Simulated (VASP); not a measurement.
Al3B2As:

```
CELL_PARAMETERS angstrom
1.79589 -6.33919 0.00000
1.79589 6.33919 0.00000
0.00000 0.00000 3.75387
ATOMIC_POSITIONS crystal
Al 0.16882 0.83118 0.00000
Al 0.83118 0.16882 0.00000
Al 0.00000 0.00000 0.50000
B 0.00000 0.50000 0.50000
B 0.50000 0.00000 0.50000
As 0.50000 0.50000 0.00000
```

The cell was generated, and may not be a known phase.

| Item | Value |
| --- | --- |
| Program | VASP 6.6.1 |
| Task | relaxation of cell and atoms |
| Functional | PBE |
| Potentials or basis | VASP PAW PBE potentials, release 64 (Al, B, As) |
| Cutoff | 600 eV |
| k mesh | 6 × 6 × 4 |
| Occupations | gaussian, width 0.1 eV |
| Spin | no spin polarisation |

At the start: pressure -0.3 GPa; volume 14.25 Å³/atom.

Problem. Where does the relaxation end?

Solution. Over 24 steps the energy falls by 27.3 meV/atom and the volume is 14.84 Å³/atom (+4.2 %); space group Cmmm (No. 65, to 0.1 Å) before and after.

The path:
```tsv
step	energy change (eV)	largest force (eV/Å)	pressure (GPa)	volume (Å³)
1	0.0000	0.0769	-0.31	85.47
2	-0.0050	0.0781	0.21	85.13
3	-0.0102	0.1270	1.03	84.53
4	0.0021	0.2074	3.08	83.30
5	-0.0112	0.1390	1.46	84.25
6	-0.0135	0.1213	1.39	84.34
7	-0.0167	0.0997	1.25	84.57
8	-0.0271	0.1800	1.08	85.02
9	-0.0737	0.2770	1.43	85.86
10	-0.1216	0.0964	3.13	87.33
11	-0.1288	0.2042	2.75	87.01
12	-0.1358	0.1461	2.34	87.65
13	-0.1407	0.0146	1.58	88.82
14	-0.1410	0.0345	1.77	88.54
15	-0.1458	0.0623	1.41	88.74
16	-0.1543	0.0940	0.33	89.35
17	-0.1406	0.1559	-1.70	90.55
18	-0.1554	0.0954	-0.06	89.57
19	-0.1555	0.0971	-0.17	89.64
20	-0.1572	0.0866	-0.26	89.63
21	-0.1609	0.0553	-0.50	89.62
22	-0.1605	0.0109	-0.94	89.58
23	-0.1620	0.0267	-0.70	89.60
24	-0.1637	0.0085	-0.17	89.04
```

Final structure:
```xyz
6
Lattice="1.6584 -6.7989 0.0000 1.6584 6.7989 0.0000 0.0000 0.0000 3.9483" Properties=species:S:1:pos:R:3 pbc="T T T"
Al    1.6584    4.6244    0.0000
Al    1.6584   -4.6244    3.9483
Al    0.0000    0.0000    1.9741
B     0.8292    3.3995    1.9741
B     0.8292   -3.3995    1.9741
As    1.6584    0.0000    3.9483
```

Caveat: the k points lie up to 0.40 Å⁻¹ apart in the final cell, too coarse for converged energies and pressures of a metal.

Run time: the PBE cell relaxation behind this (6 atoms in its input) took 12 min (wall time) on one MPI rank of Intel Xeon 6975P-C (Granite Rapids). The command was `mpirun -np 1 vasp_std > vasp.out`. The host was shared with other jobs, which can slow a run.
